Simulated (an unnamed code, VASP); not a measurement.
**One calculation of TiN, two programs**

The input POSCAR:

```
TiN
1.0
    0.0000000000      2.1237717406      2.1237717406
    2.1237717406      0.0000000000      2.1237717406
    2.1237717406      2.1237717406      0.0000000000
Ti N
1 1
Direct
    0.5000000000      0.5000000000      0.5000000000
    0.0000000000      0.0000000000      0.0000000000
```

INCAR.step1

```
SYSTEM = TiN
PREC = Accurate
ENCUT = 520
ISMEAR = 0
SIGMA = 0.05
LREAL = .FALSE.
LASPH = .TRUE.
NELM = 150
ISPIN = 2
MAGMOM = 1 0
LMAXMIX = 4
NBANDS = 20
GGA = PE
ALGO = Normal
EDIFF = 1E-4
LWAVE = .TRUE.
LCHARG = .FALSE.
```

Contents of INCAR.step2:

```
SYSTEM = TiN
PREC = Accurate
ENCUT = 520
EDIFF = 1E-6
ISMEAR = 0
SIGMA = 0.05
LREAL = .FALSE.
LASPH = .TRUE.
NELM = 150
ALGO = Normal
ISIF = 2
LWAVE = .FALSE.
LCHARG = .FALSE.
ISPIN = 2
MAGMOM = 1 0
LORBIT = 11
LMAXMIX = 4
METAGGA = R2SCAN
LMIXTAU = .TRUE.
NBANDS = 20
ISTART = 1
```

File KPOINTS:

```
Automatic mesh
0
G
  14 14 14
  0 0 0
```

Input for the unnamed code:

```yaml
crystal:
  lattice:
    - [0.0, 2.1237717406, 2.1237717406]
    - [2.1237717406, 0.0, 2.1237717406]
    - [2.1237717406, 2.1237717406, 0.0]
  atoms:
    - { symbol: Ti, position: [0.5, 0.5, 0.5], spin: 1.0 }
    - { symbol: "N", position: [0.0, 0.0, 0.0] }
basis:
  ecutwfc: 500
  ecutrho_ratio: 4
kpoints:
  mp_grid: { grid: [14, 14, 14] }
hamiltonian:
  xc: r2scan
scf:
  occupations: { method: gaussian, width: 0.05 }
output:
  forces: true
  stress: true
  eigenvalues: true
  populations: true
magnetization:
  spin_polarized: true
```

Alike in both runs: task single point; functional r2SCAN; k mesh 14 × 14 × 14; occupations gaussian, width 0.05 eV; collinear spin.

|  | VASP | unnamed code |
| --- | --- | --- |
| version | VASP 6.6.1 | unnamed code |
| potentials or method | VASP PAW PBE potentials, release 64 (Ti_sv, N) | scalar-relativistic, plane waves, PAW |
| plane-wave cutoff (eV) | 520 | 500 |
| valence electrons in the cell | 17 | 17 |

VASP gave:

```
gap on the k mesh at the Fermi level (eV) : none
pressure (GPa)                            : -1.5
net moment per atom (μB)                  : 0.00
```

Estimate the unnamed code's values.

gap on the k mesh at the Fermi level (eV): none; pressure (GPa): -3.1; net moment per atom (μB): 0.00.

VASP's potentials were made for PBE, not for r2SCAN. A gap of «none» marks a metal or a gap that the smearing closes. The unnamed code's warnings: seeded moment not kept, stability check not made.

How long it took:

- unnamed code: 10 s of wall time on 2 threads of an Arm Neoverse V1, started by `dft run input.yaml --threads 2 --pin off --max-ram 2662MiB --backend cpu --events-out ev --progress --plain --runs-dir out`.

Each run was timed once on a host shared with other jobs, which can slow it. A time includes anything else that the run computed. The unnamed code was a development build.
